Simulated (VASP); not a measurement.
# Ir (Fm-3m) in VASP: a series of runs

The runs below take Ir through single point, relaxation of cell and atoms, with LDA.

Everything below comes from runs of VASP 6.6.1. Logs are shortened: lines on timing, memory, paths and dates and some standing lists are left out, and cuts for length are marked.

## Step 1: The cell of the first run

It takes space group Fm-3m (No. 225, cubic). The conventional cell has a = 2.877 Å, b = 2.877 Å, c = 2.877 Å, α = 90.00°, β = 90.00°, γ = 90.00°. Ir (site symmetry m-3m) has 12 Ir at 2.03 Å within 2.7 Å.

## Step 2: Single point, LDA (5.95 Å³/atom)

INCAR reads:

```
PREC = Accurate
ENCUT = 500
EDIFF = 1E-6
ISMEAR = -1
SIGMA = 0.1
LREAL = False
LASPH = True
NELM = 120
ALGO = Normal
ISIF = 2
LWAVE = False
LCHARG = False
NBANDS = 10
GGA_COMPAT = False
```

KPOINTS reads:

```
regular mesh
0
Gamma
  17 17 17
```

POSCAR reads:

```
Ir
1.0
    0.0000000000      1.4385020109      1.4385020109
    1.4385020109      0.0000000000      1.4385020109
    1.4385020109      1.4385020109      0.0000000000
Ir
1
Direct
    0.0000000000      0.0000000000      0.0000000000
```

Potentials or basis: VASP PAW LDA potentials, release 64 (Ir).

On the command line:

```bash
> cat potpaw_LDA.64/Ir/POTCAR > POTCAR
> mpirun -np 1 vasp_std > vasp.out
```

OUTCAR:

```text
PREC = Accurate
   ENCUT = 500
   EDIFF = 1E-6
   ISMEAR = -1
   LREAL = False
   LASPH = True
   NELM = 120
   ISIF = 2

 ion  position               nearest neighbor table
   1  0.000  0.000  0.000-

  LATTYP: Found a face centered cubic cell.
 ALAT       =     2.8770040218

  Lattice vectors:

 A1 = (   0.0000000000,   1.4385020109,   1.4385020109)
 A2 = (   1.4385020109,   0.0000000000,   1.4385020109)
 A3 = (   1.4385020109,   1.4385020109,   0.0000000000)

Analysis of symmetry for initial positions (statically):
=====================================================================
 Subroutine PRICEL returns:
 Original cell was already a primitive cell.

 Routine SETGRP: Setting up the symmetry group for a
 face centered cubic supercell.

 Subroutine GETGRP returns: Found 48 space group operations
 (whereof 48 operations were pure point group operations)
 out of a pool of 48 trial point group operations.

The static configuration has the point symmetry O_h .

Analysis of symmetry for dynamics (positions and initial velocities):
=====================================================================
 Subroutine PRICEL returns:
 Original cell was already a primitive cell.

 Routine SETGRP: Setting up the symmetry group for a
 face centered cubic supercell.

 Subroutine GETGRP returns: Found 48 space group operations
 (whereof 48 operations were pure point group operations)
 out of a pool of 48 trial point group operations.

The dynamic configuration has the point symmetry O_h .

 Subroutine INISYM returns: Found 48 space group operations
 (whereof 48 operations are pure point group operations),
 and found     1 'primitive' translations

----------------------------------------------------------------------------------------

                                     Primitive cell

  volume of cell :       5.9534

  direct lattice vectors                    reciprocal lattice vectors
     0.000000000  1.438502011  1.438502011    -0.347583803  0.347583803  0.347583803
     1.438502011  0.000000000  1.438502011     0.347583803 -0.347583803  0.347583803
     1.438502011  1.438502011  0.000000000     0.347583803  0.347583803 -0.347583803

  length of vectors
     2.034349053  2.034349053  2.034349053     0.602032807  0.602032807  0.602032807

  position of ions in fractional coordinates (direct lattice)
     0.000000000  0.000000000  0.000000000

  ion indices of the primitive-cell ions
   primitive index   ion index
                 1           1

----------------------------------------------------------------------------------------

 KPOINTS: regular mesh

Automatic generation of k-mesh.
 Grid dimensions read from file:
 generate k-points for:   17   17   17

 Generating k-lattice:

  Cartesian coordinates                     Fractional coordinates (reciprocal lattice)
    -0.020446106  0.020446106  0.020446106     0.058823529  0.000000000  0.000000000
     0.020446106 -0.020446106  0.020446106     0.000000000  0.058823529  0.000000000
     0.020446106  0.020446106 -0.020446106     0.000000000  0.000000000  0.058823529

  Length of vectors
     0.035413695  0.035413695  0.035413695

  Shift w.r.t. Gamma in fractional coordinates (k-lattice)
     0.000000000  0.000000000  0.000000000

 Subroutine IBZKPT returns following result:
 ===========================================

 Found    165 irreducible k-points:

 Following reciprocal coordinates:
            Coordinates               Weight
  0.000000  0.000000  0.000000      1.000000
  0.058824  0.000000  0.000000      8.000000
  0.117647  0.000000  0.000000      8.000000
  0.176471  0.000000  0.000000      8.000000
  0.235294  0.000000  0.000000      8.000000
  0.294118  0.000000  0.000000      8.000000
[... 16 lines left out ...]
 -0.176471  0.058824  0.000000     24.000000
 -0.117647  0.058824  0.000000     24.000000
 [... further k-points ...]
   k-points           NKPTS =    165   k-points in BZ     NKDIM =    165   number of bands    NBANDS=     10
   number of dos      NEDOS =    301   number of ions     NIONS =      1
   total plane-waves  NPLWV =   4096
   dimension x,y,z NGX =    16 NGY =   16 NGZ =   16
   dimension x,y,z NGXF=    32 NGYF=   32 NGZF=   32
   ions per type =               1
   NGX,Y,Z   is equivalent  to a cutoff of  13.08, 13.08, 13.08 a.u.
   NGXF,Y,Z  is equivalent  to a cutoff of  26.15, 26.15, 26.15 a.u.
 SYSTEM =  unknown system
   PREC   = accura    normal or accurate (medium, high low for compatibility)
   ISTART =      0    job   : 0-new  1-cont  2-samecut
   ICHARG =      2    charge: 1-file 2-atom 10-const
   ISPIN  =      1    spin polarized calculation?
   LNONCOLLINEAR =      F non collinear calculations
   LSORBIT =      F    spin-orbit coupling
   LASPH  =      T    aspherical Exc in radial PAW
   ENCUT  =  500.0 eV  36.75 Ry    6.06 a.u.   3.71  3.71  3.71*2*pi/ulx,y,z
   NELM   =    120;   NELMIN=  2; NELMDL= -5     # of ELM steps
   EDIFF  = 0.1E-05   stopping-criterion for ELM
   LREAL  =      F    real-space projection
   EDIFFG = 0.1E-04   stopping-criterion for IOM
   NSW    =      0    number of steps for IOM
   IBRION =     -1    ionic relax: 0-MD 1-quasi-New 2-CG
   NFREE  =      0    steps in history (QN), initial steepest desc. (CG)
   ISIF   =      2    stress and relaxation
   ISYM   =      2    0-nonsym 1-usesym 2-fastsym
   POTIM  = 0.5000    time-step for ionic-motion
   TEBEG  =    0.0;   TEEND  =   0.0 temperature during run
   PSTRESS=    0.0 pullay stress
   NELECT =       9.0000    total number of electrons
   NUPDOWN=      -1.0000    fix difference up-down
   EMIN   =  10.00;   EMAX   =-10.00  energy-range for DOS
   EFERMI =   0.00;   METHOD = LEGACY
   ISMEAR =    -1;   SIGMA  =   0.10  broadening in eV -4-tet -1-fermi 0-gaus
   EFERMI_NEDOS =   21; number of points for ismear=-14 and -15
   IALGO  =     38    algorithm
   IMIX   =      4    mixing-type and parameters
     AMIX     =   0.40;   BMIX     =  1.00
     AMIX_MAG =   1.60;   BMIX_MAG =  1.00
  volume/ion in A,a.u.               =       5.95        40.18
  Fermi-wavevector in a.u.,A,eV,Ry     =   1.878892  3.550591 48.031775  3.530236
  Thomas-Fermi vector in A             =   2.922839
   LORBIT       =      0    0 simple, 1 ext, 2 COOP (PROOUT), +10 PAW based schemes
   GGA     = CA    functional components
   LHFCALC =     F    Hartree Fock is set to
   AEXX    =    0.0000 exact exchange contribution
   IVDW    =     0    specifies the selected vdW correction
   LEPSILON=     F    determine dielectric tensor
   LRPA    =     F    only Hartree local field effects (RPA)
 non-spin polarized calculation
  energy-cutoff  :      500.00
  volume of cell :        5.95
 maximum number of plane-waves:       169
   NGX =  7   NGY =  7   NGZ =  7

 number of electron       9.0000000 magnetization

 Free energy of the ion-electron system (eV)
  ---------------------------------------------------
  ext. energy  EPLUGINS =         0.00000000
  ---------------------------------------------------
  free energy    TOTEN  =        17.52317631 eV

  energy without entropy =       17.53070139  energy(sigma->0) =       17.52693885

 E-fermi :  33.6130     XC(G=0): -19.5734

 val. band max:       33.5942011273   @ k =  -0.4706   0.4118   0.1176
 cond. band min:      33.6409071505   @ k =  -0.4706   0.4118   0.0000
 fundamental gap:      0.0467060232
 Fermi energy:        33.6130103450

 k-point     1 :       0.0000    0.0000    0.0000
  band No.  band energies     occupation
      1      13.7103      2.00000
      2      19.7667      2.00000
      3      19.7667      2.00000
      4      19.7667      2.00000
      5      29.3469      2.00000
      6      29.3469      2.00000
      7      41.2178      0.00000
      8      53.5458      0.00000
      9      53.5458      0.00000
     10      53.5458      0.00000

 k-point     2 :       0.0588    0.0000    0.0000
  band No.  band energies     occupation
      1      14.1998      2.00000
      2      19.4762      2.00000
      3      19.9789      2.00000
      4      19.9789      2.00000
      5      29.0503      2.00000
      6      29.0503      2.00000
      7      42.0854      0.00000
      8      52.1513      0.00000
      9      54.2468      0.00000
     10      54.2469      0.00000

 k-point     3 :       0.1176    0.0000    0.0000
  band No.  band energies     occupation
      1      15.1788      2.00000
      2      19.2050      2.00000
      3      20.5216      2.00000
      4      20.5216      2.00000
      5      28.4021      2.00000
      6      28.4021      2.00000
      7      44.2401      0.00000
      8      49.9122      0.00000
      9      55.5979      0.00000
     10      55.5982      0.00000

 k-point     4 :       0.1765    0.0000    0.0000
  band No.  band energies     occupation
      1      15.0834      2.00000
      2      20.6541      2.00000
      3      21.0573      2.00000
      4      21.0573      2.00000
      5      28.0307      2.00000
      6      28.0307      2.00000
      7      45.1483      0.00000
      8      50.2929      0.00000
      9      56.2062      0.00000
     10      56.2148      0.00000
[... 222 lines left out ...]
 k-point    22 :      -0.2353    0.0588    0.0000
  band No.  band energies     occupation
      1      14.0613      2.00000
      2      20.6972      2.00000
      3      21.1397      2.00000
      4      23.9831      2.00000
      5      27.4419      2.00000
      6      31.7377      2.00000
      7      44.0772      0.00000
      8      55.8939      0.00000
      9      56.5561      0.00000
     10      56.9776      0.00000

 k-point    23 :      -0.1765    0.0588    0.0000
  band No.  band energies     occupation
      1      15.2324      2.00000
      2      20.0143      2.00000
      3      21.3207      2.00000
      4      22.1615      2.00000
      5      26.5364      2.00000
      6      29.9137      2.00000
      7      45.6486      0.00000
      8      51.4783      0.00000
      9      56.2960      0.00000
     10      56.6293      0.00000

 k-point    24 :      -0.1176    0.0588    0.0000
  band No.  band energies     occupation
      1      15.8220      2.00000
      2      18.5950      2.00000
      3      20.8135      2.00000
      4      21.4362      2.00000
      5      26.9918      2.00000
      6      29.2300      2.00000
      7      45.6929      0.00000
      8      49.6390      0.00000
      9      55.7422      0.00000
     10      55.9830      0.00000

 [... further k-points ...]
[... 5 lines left out ...]
  --------------------------------------------------------------------------------------
  -------------------------------------------------------------------------------------
  Total       85.9516492     85.9516492     85.9516492     -0.0000000      0.0000000     -0.0000000
  in kB    23131.4778851  23131.4778851  23131.4778851     -0.0000000      0.0000000     -0.0000000
  external PRESSURE =   23131.4778851 kB  Pullay stress =       0.0000000 kB

 VOLUME and BASIS-vectors are now :
 -----------------------------------------------------------------------------
  energy-cutoff  :      500.00
  volume of cell :        5.95
      direct lattice vectors                 reciprocal lattice vectors
     0.000000000  1.438502011  1.438502011    -0.347583803  0.347583803  0.347583803
     1.438502011  0.000000000  1.438502011     0.347583803 -0.347583803  0.347583803
     1.438502011  1.438502011  0.000000000     0.347583803  0.347583803 -0.347583803

 POSITION                                       TOTAL-FORCE (eV/Angst)
 -----------------------------------------------------------------------------------
      0.00000      0.00000      0.00000         0.000000      0.000000      0.000000
 -----------------------------------------------------------------------------------
    total drift:                                0.000000      0.000000      0.000000

  FREE ENERGIE OF THE ION-ELECTRON SYSTEM (eV)
  ---------------------------------------------------
  free  energy   TOTEN  =        17.5231763078 eV

  energy  without entropy=       17.5307013920  energy(sigma->0) =       17.52693885
```

Wall time 12 s (1 thread of Intel Xeon 8259CL, shared host); peak memory 0.12 GiB.

The run converged, but its numbers aren't listed here, since they failed a check.

Caveat: the cell stands under pressure; spin-orbit coupling is left out, which moves the levels of the heavy elements.

## Step 3: Single point, LDA

This run uses another cell than the first one, of 13.85 Å³/atom.

INCAR reads:

```
PREC = Accurate
ENCUT = 500
EDIFF = 1E-6
ISMEAR = -1
SIGMA = 0.1
LREAL = F
LASPH = T
NELM = 120
ALGO = Normal
ISIF = 2
LWAVE = F
LCHARG = F
NBANDS = 10
GGA_COMPAT = F
```

KPOINTS reads:

```
Automatic mesh
0
Gamma
  17 17 17
```

POSCAR reads:

```
Ir
1.0
    0.0000000000      1.9058453410      1.9058453410
    1.9058453410      0.0000000000      1.9058453410
    1.9058453410      1.9058453410      0.0000000000
Ir
1
Direct
    0.0000000000      0.0000000000      0.0000000000
```

Potentials or basis: VASP PAW LDA potentials, release 64 (Ir).

On the command line:

```bash
> cat potpaw_LDA.64/Ir/POTCAR > POTCAR
> mpirun -np 1 vasp_std > vasp.out
```

Wall time 28 s (1 thread of Intel Xeon 8259CL, shared host); peak memory 0.14 GiB.

Results (log left out):

| Quantity | Value |
| --- | --- |
| Free energy | -10.3396 eV |
| Pressure | 2.5 GPa |
| Band gap on the k mesh | zero (an odd number of electrons rules out a gap without spin polarisation) |

Levels at points of the mesh, in eV from the Fermi level:
| k point | band 1 | band 2 | band 3 | band 4 | band 5 | band 6 | band 7 | band 8 |
| --- | --- | --- | --- | --- | --- | --- | --- | --- |
| (0.00, 0.00, 0.00) | -11.27 | -3.98 | -3.98 | -3.98 | -1.16 | -1.16 | 14.36 | 20.03 |

Caveat: spin-orbit coupling is left out, which moves the levels of the heavy elements.

## Step 4: Relaxation of cell and atoms, LDA

This run uses another cell than the first one, of 13.85 Å³/atom.

INCAR reads:

```
SYSTEM = Ir
PREC     = Accurate       ! precision mode
ENCUT    = 500            ! plane-wave cutoff, eV
EDIFF    = 1E-7           ! SCF threshold, eV
ISMEAR   = -1             ! smearing method
SIGMA    = 0.1            ! smearing width, eV
LREAL    = .FALSE.        ! projectors in reciprocal space
LASPH    = .TRUE.         ! aspherical terms in the spheres
NELM     = 120            ! most SCF steps
ALGO     = Normal         ! electronic algorithm
ISIF     = 3              ! what is computed and relaxed
LWAVE    = .FALSE.        ! write WAVECAR
LCHARG   = .FALSE.        ! write CHGCAR
IBRION   = 2              ! ionic algorithm
NSW      = 60             ! ionic steps
EDIFFG   = -0.005         ! ionic threshold
GGA_COMPAT= .FALSE.      
NELMIN   = 4
```

KPOINTS reads:

```
regular mesh
0
G
  17 17 17
  0 0 0
```

POSCAR is that of step 3.

On the command line:

```bash
> cat potpaw_LDA.64/Ir/POTCAR > POTCAR
> mpirun -np 1 vasp_std > vasp.out
```

Run time: 54 s. Hardware: 1 thread of Intel Xeon 8259CL, shared host; peak memory 0.14 GiB.

It converged, with:

```
Free energy                           : -10.3403 eV
Relaxed volume                        : 13.93 Å³/atom
Relaxed cell                          : a = 2.701 Å, b = 2.701 Å, c = 2.701 Å, α = 60.00°, β = 60.00°, γ = 60.00°
Space group after relaxing (to 0.1 Å) : Fm-3m (No. 225)
Energy gained by relaxing             : 0.7 meV/atom
Ionic steps                           : 3
Pressure after relaxing               : 0.0 GPa
Band gap on the k mesh                : zero (an odd number of electrons rules out a gap without spin polarisation)
```

Step by step:
| step | energy change (eV) | largest force (eV/Å) | pressure (GPa) | volume (Å³) |
| --- | --- | --- | --- | --- |
| 1 | 0.0000 | 0.0000 | 2.54 | 13.84 |
| 2 | 0.0103 | 0.0000 | -9.61 | 14.29 |
| 3 | -0.0007 | 0.0000 | -0.03 | 13.93 |

Final structure:
```
CELL_PARAMETERS angstrom
0.00000 1.90983 1.90983
1.90983 0.00000 1.90983
1.90983 1.90983 0.00000
ATOMIC_POSITIONS crystal
Ir 0.00000 0.00000 0.00000
```

Levels at points of the mesh, in eV from the Fermi level:
| k point | band 2 | band 3 | band 4 | band 5 | band 6 | band 7 |
| --- | --- | --- | --- | --- | --- | --- |
| (0.00, 0.00, 0.00) | -3.95 | -3.95 | -3.95 | -1.15 | -1.15 | 14.38 |

Caveat: spin-orbit coupling is left out, which moves the levels of the heavy elements.

The gap in the log of VASP goes by the Fermi energy; the results here count the filled bands.